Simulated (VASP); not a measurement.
Write the native input for VASP 6.6.1 that does the following.

| Item | Value |
| --- | --- |
| Task | relaxation of cell and atoms |
| Functional | PBE |
| Potentials or basis | VASP PAW PBE potentials, release 64 (Ho_3, Sb, N), 4f in core |
| Cutoff | 600 eV |
| k mesh | 3 × 3 × 3 |
| Occupations | gaussian, width 0.2 eV |
| Spin | no spin polarisation |
| Dipole correction | no |
| Further INCAR settings | ALGO = Normal; EDIFF = 1e-07; IBRION = 2; EDIFFG = -0.08; NSW = 36; ISIF = 3 |

The structure of Ho2Sb2N lies in POSCAR:

```
Ho2Sb2N
1.0
    4.9782899300      0.0000000000      0.0000000000
    0.0000000000      4.9782899300      0.0000000000
    0.0000000000      0.0000000000      5.8360640800
Ho Sb N
2 2 1
Direct
    0.0000000000      0.5000000000      0.0000000000
    0.5000000000      0.0000000000      0.0000000000
    0.5000000000      0.5000000000      0.0000000000
    0.0000000000      0.0000000000      0.5000000000
    0.5000000000      0.5000000000      0.5000000000
```

The cell was generated, and may not be a known phase.

One way to write it, as run:

INCAR

```
SYSTEM = Ho2Sb2N
PREC = Accurate
ENCUT = 600
EDIFF = 1E-7
ISMEAR = 0
SIGMA = 0.2
LREAL = .False.
LASPH = .True.
NELM = 200
ALGO = Normal
ISIF = 3
LWAVE = .False.
LCHARG = .False.
GGA = PE
IBRION = 2
NSW = 36
EDIFFG = -0.08
GGA_COMPAT = .False.
NELMIN = 4
LMAXMIX = 6
```

KPOINTS

```
Automatic mesh
0
Gamma
  3 3 3
  0 0 0
```

Potentials or basis: VASP PAW PBE potentials, release 64 (Ho_3, Sb, N), 4f in core.

The run is started by

```sh
$ cat potpaw_PBE.64/Ho_3/POTCAR potpaw_PBE.64/Sb/POTCAR potpaw_PBE.64/N/POTCAR > POTCAR
$ mpirun -np 1 vasp_std > vasp.out
```

It gave:

```
Relaxed volume                        : 27.65 Å³/atom
Relaxed cell                          : a = 5.757 Å, b = 5.757 Å, c = 4.172 Å, α = 90.00°, β = 90.00°, γ = 90.00°
Space group after relaxing (to 0.1 Å) : P4/mmm (No. 123)
Energy gained by relaxing             : 1495.4 meV/atom
Ionic steps                           : 9
Pressure after relaxing               : -0.1 GPa
Band gap on the k mesh                : zero (an odd number of electrons rules out a gap without spin polarisation)
```

Caveat: the k points lie up to 0.50 Å⁻¹ apart in the final cell, too coarse for converged energies and pressures of a metal; a cell axis changed by over 15 % at a fixed basis, so the end point is rough; spin-orbit coupling is left out, which moves the levels of the heavy elements; the 4f electrons are frozen in the core, so they carry no moment and show no levels; the run has no spin polarisation.

It took 4.3 min on 1 thread of Intel(R) Xeon(R) Platinum 8488C (Sapphire Rapids), on a shared host, peak memory 0.28 GiB.
